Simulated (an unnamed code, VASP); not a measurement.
**Two plane-wave programs on MgSe**

```
Mg Se
1.0
     0.00000    2.96397    2.96397
     2.96397    0.00000    2.96397
     2.96397    2.96397    0.00000
Mg Se
1 1
Direct
  0.00000 0.00000 0.00000
  0.25000 0.25000 0.25000
```

Alike in both runs: task single point; functional PBE; k mesh 2 × 2 × 2; no spin polarisation.

|  | VASP | unnamed code |
| --- | --- | --- |
| version | VASP 6.6.1 | unnamed code |
| potentials or method | VASP PAW PBE potentials, release 64 (Mg, Se) | scalar-relativistic, plane waves, PAW |
| plane-wave cutoff (eV) | 600 | 420 |
| occupations | gaussian, width 0.0680285 eV | gaussian |
| valence electrons in the cell | 8 | 26 |

```csv
,VASP,unnamed code,unnamed code less VASP
gap on the k mesh at the Fermi level (eV),2.59,2.60,+0.009
least direct gap on the mesh (eV),2.59,2.60,+0.009
pressure (GPa),4.8,4.8,+0.02
```

VASP's potentials hold 8 valence electrons a cell and the unnamed code's 26, so a difference there can come from the potentials and not from the codes.

The k mesh is coarse, so the values compare programs but aren't converged.

How long it took:

|  | VASP | unnamed code |
| --- | --- | --- |
| wall time | not given | 2.3 s |
| run on | 1 core | 1 thread |
| processor | AMD EPYC 7R13 (Zen 3) | not recorded |
| launch command | `mpirun -np 1 vasp_std > vasp.out` | `dft run input.yaml --threads 1 --pin off --max-ram 1331MiB --backend cpu --events-out ev --progress --plain --runs-dir out` |

Each time is that of a single run on a host shared with other jobs, which can slow it. A time includes anything else that the run computed. The unnamed code was a development build. These times show the scale of the cost.
